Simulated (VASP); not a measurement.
Here is a VASP 6.6.1 calculation.

INCAR

```
PREC = Accurate
ENCUT = 500
EDIFF = 1E-6
ISMEAR = 0
SIGMA = 0.1
LREAL = F
LASPH = T
NELM = 120
ALGO = Normal
ISIF = 2
LWAVE = F
LCHARG = T
GGA = PE
IVDW = 12
LELF = T
LVHAR = T
NBANDS = 28
GGA_COMPAT = F
```

KPOINTS

```
regular mesh
0
Gamma
  6 6 2
```

The input POSCAR:

```
Ca
1.0
    4.1719910932      0.0000000000      0.0000000000
   -2.0859955466      3.6130502711      0.0000000000
    0.0000000000      0.0000000000     13.5722741989
Ca
4
Direct
    0.0000000000      0.0000000000      0.0000000000
    0.3333333333      0.6666666667      0.7500000000
    0.0000000000      0.0000000000      0.5000000000
    0.6666666667      0.3333333333      0.2500000000
```

Potentials or basis: VASP PAW PBE potentials, release 64 (Ca_sv).

Run with:

```console
$ cat potpaw_PBE.64/Ca_sv/POTCAR > POTCAR
$ mpirun -np 1 vasp_std > vasp.out
```

**Question.** Predict the band gap on the k mesh.

**Answer.** Zero (bands 20 and 21 overlap by 0.48 eV).

**Question.** Estimate the dispersion energy per atom.

**Answer.** -0.191 eV.

Stress tensor (GPa, compression positive):
```
-3.04  0.00  0.00
 0.00 -3.04  0.00
 0.00  0.00 -2.81
```

The PBE+D3(BJ) single point behind this (4 atoms in its input) took 80 s (wall time) on one MPI rank of Intel Xeon 8259CL. The host was shared, so the time is rough.
